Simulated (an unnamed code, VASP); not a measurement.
TiC2 in VASP and in the unnamed code

INCAR

```
SYSTEM = TiC2
PREC = Accurate
ENCUT = 600
EDIFF = 1E-6
ISMEAR = 0
SIGMA = 0.1
LREAL = .False.
LASPH = .True.
NELM = 60
ALGO = Normal
ISIF = 3
LWAVE = .False.
LCHARG = .False.
GGA = PE
IBRION = 2
NSW = 90
EDIFFG = -0.04
```

File KPOINTS:

```
Automatic mesh
0
Gamma
  6 4 4
  0 0 0
```

Contents of POSCAR:

```
TiC2
1.0
    3.5783220331      0.0000000000      0.0000000000
    0.0000000000      4.5956343881      0.0000000000
    0.0000000000      0.0000000000      3.7920886855
Ti C
2 4
Direct
    0.0000000000      0.5000000000      0.9194454495
    0.0000000000      0.5000000000      0.4194454495
    0.4886726709      0.6666666667      0.5113273291
    0.5113273291      0.3333333333      0.5113273291
    0.4886726709      0.3333333333      0.0113273291
    0.5113273291      0.6666666667      0.0113273291
```

Input for the unnamed code:

```yaml
crystal:
  lattice:
    - [3.5783220331, 0.0, 0.0]
    - [0.0, 4.5956343881, 0.0]
    - [0.0, 0.0, 3.7920886855]
  atoms:
    - { symbol: Ti, position: [0.0, 0.5, 0.9194454495] }
    - { symbol: Ti, position: [0.0, 0.5, 0.4194454495] }
    - { symbol: C, position: [0.4886726709, 0.6666666667, 0.5113273291] }
    - { symbol: C, position: [0.5113273291, 0.3333333333, 0.5113273291] }
    - { symbol: C, position: [0.4886726709, 0.3333333333, 0.0113273291] }
    - { symbol: C, position: [0.5113273291, 0.6666666667, 0.0113273291] }
basis:
  ecutwfc: 420
kpoints:
  mp_grid: { grid: [6, 4, 4] }
hamiltonian:
  xc: pbe
scf:
  occupations: { method: gaussian, width: 0.1 }
  lower_state_search: "off"
output:
  forces: true
  stress: true
  eigenvalues: true
relax:
  adjacent_minimum: "off"
  f_tol: 0.04
  max_steps: 70
  cell: { stress_tol: 0.4 }
```

Alike in both runs: task relaxation of cell and atoms; functional PBE; k mesh 6 × 4 × 4; occupations gaussian, width 0.1 eV; no spin polarisation.

|  | VASP | unnamed code |
| --- | --- | --- |
| version | VASP 6.6.1 | unnamed code |
| potentials or method | VASP PAW PBE potentials, release 64 (Ti_sv, C), cutoff 600 eV | scalar-relativistic, plane waves, PAW |
| valence electrons in the cell | 40 | 40 |

VASP gave:

* gap on the k mesh at the Fermi level, each at its own relaxed structure (eV): none
* relaxed volume (Å³/atom): 14.68
* relaxed length of the cell vector where the two differ most in proportion (Å): 5.058

**Question.** Which values does the unnamed code return?

**Answer.** gap on the k mesh at the Fermi level, each at its own relaxed structure (eV): none; relaxed volume (Å³/atom): 16.12; relaxed length of the cell vector where the two differ most in proportion (Å): 5.470.

A gap of «none» marks a metal or a gap that the smearing closes. One of these differences is far larger than is usual between the two programs; its cause wasn't traced.

The k mesh is coarse, so the values compare programs but aren't converged. Noted on VASP's run: the volume moved by over 15 %.

Run times:

|  | VASP | unnamed code |
| --- | --- | --- |
| wall time | not given | 81 s |
| run on | 1 core | 1 thread |
| processor | Intel Xeon 6975P-C (Granite Rapids) | Intel Xeon 6975P-C (Granite Rapids) |
| launch command | `mpirun -np 1 vasp_std > vasp.out` | `dft run input.yaml --threads 1 --pin off --max-ram 2560MiB --backend cpu --events-out ev --progress --plain --runs-dir out` |

Each time is that of a single run on a shared host, so it is rough. The unnamed code's time covers its whole relaxation, of 22 steps. The unnamed code was a development build.
